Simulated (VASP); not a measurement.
BeNbO3, 10 atoms in the cell. It takes space group R3c (No. 161, trigonal). Conventional cell: a = 4.978 Å, b = 4.978 Å, c = 13.351 Å, α = 90.00°, β = 90.00°, γ = 120.00°. Within 2.6 Å of Nb (site symmetry 3) lie 6 O at 1.97 to 2.07 Å. Within 2.5 Å of Be (site symmetry 3) lie 6 O at 1.88 to 2.06 Å. Within 2.5 Å of O (site symmetry 1) lie 2 Be at 1.88 to 2.06 Å and 2 Nb at 1.97 to 2.07 Å. 

- Program: VASP 6.6.1
- Task: single point
- Functional: PBE
- Potentials or basis: VASP PAW PBE potentials, release 64 (Nb_sv, Be, O)
- Cutoff: 520 eV
- k mesh: 7 × 7 × 7
- Occupations: fermi-dirac, width 0.1 eV
- Spin: no spin polarisation
- Dipole correction: no
- k mesh for the DOS: 11 × 11 × 11
- Occupations for the DOS: tetrahedron
- Further INCAR settings: ALGO = Normal; EDIFF = 1e-06

Potentials or basis: VASP PAW PBE potentials, release 64 (Nb_sv, Be, O).

The run is started by

```console
$ cat potpaw_PBE.64/Nb_sv/POTCAR potpaw_PBE.64/Be/POTCAR potpaw_PBE.64/O/POTCAR > POTCAR
$ cp INCAR.step1 INCAR
$ cp KPOINTS.step1 KPOINTS
$ mpirun -np 1 vasp_std > vasp.out
$ cp INCAR.step2 INCAR
$ cp KPOINTS.step2 KPOINTS
$ mpirun -np 1 vasp_std > vasp.out
```

Hardware: 1 thread of Intel Xeon 8259CL, on a shared host.

Q: Estimate the wall time of this run.

A: Wall time 23 min on 1 thread of Intel Xeon 8259CL, on a shared host, peak memory 0.56 GiB. Counts: k points 146.
